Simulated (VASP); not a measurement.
Be2CdS3, 6 atoms in the cell. The structure is hexagonal, space group P6/mmm (No. 191). The conventional cell has a = 4.105 Å, b = 4.105 Å, c = 8.131 Å, α = 90.00°, β = 90.00°, γ = 120.00°. Within 3.1 Å of Be (site symmetry -6m2) lie 3 Be at 2.37 Å and 9 S at 2.37 to 3.04 Å. Within 2.9 Å of Cd (site symmetry 6/mmm) lie 2 S at 2.16 Å. S (site symmetry 6mm) has 1 S at 1.90 Å and 1 Cd at 2.16 Å within 2.5 Å. Within 2.5 Å of S (site symmetry 6/mmm) lie 2 S at 1.90 Å and 6 Be at 2.37 Å. The cell was generated, and may not be a known phase.

```yaml
Program: VASP 6.6.1
Task: relaxation of cell and atoms
Functional: PBE
Potentials_or_basis: VASP PAW PBE potentials, release 64 (Be, Cd, S)
Cutoff: 600 eV
k_mesh: 3 × 3 × 2
Occupations: gaussian, width 0.15 eV
Spin: no spin polarisation
Dipole_correction: no
Further_INCAR_settings: ALGO = Normal; EDIFF = 1e-07; IBRION = 2; EDIFFG = -0.08; NSW = 36; ISIF = 3
```

Potentials or basis: VASP PAW PBE potentials, release 64 (Be, Cd, S).

The run is started by

```sh
$ cat potpaw_PBE.64/Be/POTCAR potpaw_PBE.64/Cd/POTCAR potpaw_PBE.64/S/POTCAR > POTCAR
$ mpirun -np 1 vasp_std > vasp.out
```

Hardware: 1 thread of Intel Xeon 8481C, with other jobs on the host.

Task: Estimate the wall time of this run.

Result: Run time: 4.6 min on 1 thread of Intel Xeon 8481C (shared host), peak memory 0.32 GiB. Counts: scf iterations 136, k points 6, ion steps 9.
